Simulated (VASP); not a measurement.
Set up this calculation in VASP 6.6.1, as the native input.

```
Task                   : single point
Functional             : LDA
Potentials or basis    : VASP PAW LDA potentials, release 64 (Si, N)
Cutoff                 : 520 eV
k mesh                 : 6 × 6 × 8
Occupations            : gaussian, width 0.02 eV
Spin                   : no spin polarisation
Dipole correction      : no
Further INCAR settings : ALGO = Normal; EDIFF = 1e-07; NBANDS = 45
```

The structure of Si3N4 lies in POSCAR:

```
Si3N4
1.0
    7.5735295544      0.0000000000      0.0000000000
   -3.7867647772      6.5588689904      0.0000000000
    0.0000000000      0.0000000000      2.8914214261
Si N
6 8
Direct
    0.7674680314      0.1738364114      0.2482732691
    0.5936316199      0.7674680314      0.7482732691
    0.8261635886      0.5936316199      0.2482732691
    0.2325319686      0.8261635886      0.7482732691
    0.4063683801      0.2325319686      0.2482732691
    0.1738364114      0.4063683801      0.7482732691
    0.0295172519      0.3301339736      0.2482738930
    0.6993832783      0.0295172519      0.7482738930
    0.6698660264      0.6993832783      0.2482738930
    0.9704827481      0.6698660264      0.7482738930
    0.3006167217      0.9704827481      0.2482738930
    0.3301339736      0.3006167217      0.7482738930
    0.6666666667      0.3333333333      0.2482585138
    0.3333333333      0.6666666667      0.7482585138
```

These files were run (other wordings do the same):

INCAR

```
SYSTEM = Si3N4
  PREC = Accurate
  ENCUT = 520
  EDIFF = 1E-7
  ISMEAR = 0
  SIGMA = 0.02
  LREAL = .False.
  LASPH = .True.
  NELM = 100
  ALGO = Normal
  ISIF = 2
  LWAVE = .False.
  LCHARG = .False.
  NBANDS = 45
```

KPOINTS

```
regular mesh
0
Gamma
  6 6 8
  0 0 0
```

Potentials or basis: VASP PAW LDA potentials, release 64 (Si, N).

The run is started by

```sh
$ cat potpaw_LDA.64/Si/POTCAR potpaw_LDA.64/N/POTCAR > POTCAR
$ mpirun -np 1 vasp_std > vasp.out
```

Results of the run:

```json
{
  "Pressure": "0.4 GPa",
  "Largest force": "0.006 eV/Å",
  "Band gap on the k mesh": "4.22 eV (least direct gap 4.41 eV)"
}
```

Run time: 3.5 min on 1 thread of Intel(R) Xeon(R) Platinum 8259CL CPU @ 2.50GHz (Skylake/Cascade Lake) (shared host), peak memory 0.32 GiB.
